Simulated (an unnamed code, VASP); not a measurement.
# One calculation of Ta2Sn, two programs

```
CELL_PARAMETERS angstrom
-0.00819 -0.00221 -2.93278
2.38286 -4.13221 0.00396
-7.19413 -4.15905 -0.02192
ATOMIC_POSITIONS crystal
Ta 0.65904 0.49993 0.83363
Ta 0.65838 0.99992 0.33318
Ta 0.34156 0.00007 0.66638
Ta 0.34220 0.50007 0.16679
Sn 0.99575 0.50000 0.50009
Sn 0.00306 0.00001 0.99993
```

Change from the starting cell: cell x2, atoms moved at random (sigma 0.15 Å) and cell strained at random (1.5 %), then relaxed without symmetry.

Alike in both runs: functional PBE; k mesh 8 × 4 × 4; occupations gaussian, width 0.2 eV; no spin polarisation.

The unnamed code relaxed the structure, and its values are those at the end. VASP's run is a single point on that final structure, the one shown.

|  | VASP | unnamed code |
| --- | --- | --- |
| version | VASP 6.6.1 | unnamed code |
| potentials or method | VASP PAW PBE potentials, release 64 (Ta_pv, Sn_d) | scalar-relativistic, plane waves, PAW |
| plane-wave cutoff (eV) | 520 | 420 |
| valence electrons in the cell | 72 | 80 |

```tsv
	VASP	unnamed code	unnamed code less VASP
gap on the k mesh at the Fermi level (eV)	none	none	-
pressure (GPa)	0.1	0.1	-0.04
rms of the force components (eV/Å)	0.006	0.008	+0.0022
```

A gap of «none» marks a metal or a gap that the smearing closes. VASP's potentials hold 72 valence electrons a cell and the unnamed code's 80, so a difference there can come from the potentials and not from the codes.

Spin-orbit coupling is off throughout.

Cost of the runs:

|  | unnamed code | VASP |
| --- | --- | --- |
| wall time | 6.1 min | not given |
| run on | 1 thread | 1 core |
| processor | Intel Xeon at 2.5 GHz (Skylake/Cascade Lake) | Intel Xeon 6975P-C (Granite Rapids) |
| launch command | `dft run input.yaml --threads 1 --pin off --max-ram 2560MiB --backend cpu --events-out ev --progress --plain --runs-dir out` | `mpirun -np 1 vasp_std > vasp.out` |

Each run was timed once on a shared host, so it is rough. The unnamed code's time covers its whole relaxation, of 6 steps. The unnamed code was a development build. These times show the scale of the cost.
